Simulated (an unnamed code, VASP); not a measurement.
GaP in VASP and in the unnamed code

Contents of INCAR:

```
PREC = Accurate ; ENCUT = 520
EDIFF = 1E-7 ; ISMEAR = -1
SIGMA = 0.34 ; LREAL = F
LASPH = T ; NELM = 100
ALGO = Normal ; ISIF = 2
LWAVE = F ; LCHARG = F
GGA = PE ; NBANDS = 26
```

The input KPOINTS:

```
regular mesh
0
Gamma
  12 12 12
```

POSCAR

```
GaP
1.0
    1.9430151755      1.1218003346      6.4308101003
   -1.9430151755      1.1218003346      6.4308101003
    0.0000000000     -2.2436006692      6.4308101003
Ga P
2 2
Direct
    0.4353720000      0.4353720000      0.4353720000
    0.5646280000      0.5646280000      0.5646280000
    0.0573890000      0.0573890000      0.0573890000
    0.9426110000      0.9426110000      0.9426110000
```

Input for the unnamed code:

```yaml
crystal:
  lattice:
    - [1.9430151755, 1.1218003346, 6.4308101003]
    - [-1.9430151755, 1.1218003346, 6.4308101003]
    - [0.0, -2.2436006692, 6.4308101003]
  atoms:
    - { symbol: Ga, position: [0.435372, 0.435372, 0.435372] }
    - { symbol: Ga, position: [0.564628, 0.564628, 0.564628] }
    - { symbol: P, position: [0.057389, 0.057389, 0.057389] }
    - { symbol: P, position: [0.942611, 0.942611, 0.942611] }
basis:
  ecutwfc: 420
kpoints:
  mp_grid: { grid: [12, 12, 12] }
hamiltonian:
  xc: pbe
scf:
  occupations: { method: fermi_dirac, width: 0.34 }
output:
  forces: true
  stress: true
  eigenvalues: true
```

Alike in both runs: task single point; functional PBE; k mesh 12 × 12 × 12; occupations fermi-dirac, width 0.34 eV; no spin polarisation.

```csv
,VASP,unnamed code
version,VASP 6.6.1,unnamed code
potentials or method,"VASP PAW PBE potentials, release 64 (Ga_d, P)","scalar-relativistic, plane waves, PAW"
plane-wave cutoff (eV),520,420
valence electrons in the cell,36,36
```

|  | VASP | unnamed code | unnamed code less VASP |
| --- | --- | --- | --- |
| gap on the k mesh at the Fermi level (eV) | 0.84 | 0.84 | -0.007 |
| least direct gap on the mesh (eV) | 1.12 | 1.12 | +0.007 |
| pressure (GPa) | 0.2 | 0.2 | +0.02 |
| traceless stress, the component that is largest in VASP (GPa) | 0.13 | 0.20 | +0.073 |
| rms of the force components (eV/Å) | 0.032 | 0.037 | +0.0057 |

Atom by atom the forces differ by 0.016 eV/Å (rms over components). The functional is the same, so the differences come from potentials, cutoffs and numerics.

Run times:

|  | VASP | unnamed code |
| --- | --- | --- |
| wall time | not given | 13 s |
| run on | 1 core | 1 thread |
| processor | Intel Xeon Platinum 8488C (Sapphire Rapids) | Intel Xeon Platinum 8488C (Sapphire Rapids) |
| launch command | `mpirun -np 1 vasp_std > vasp.out` | `dft run input.yaml --threads 1 --pin off --max-ram 2560MiB --backend cpu --events-out ev --progress --plain --runs-dir out` |

Each run was timed once on a shared host, so it is rough. A time includes anything else that the run computed. The unnamed code was a development build. These times show the scale of the cost.
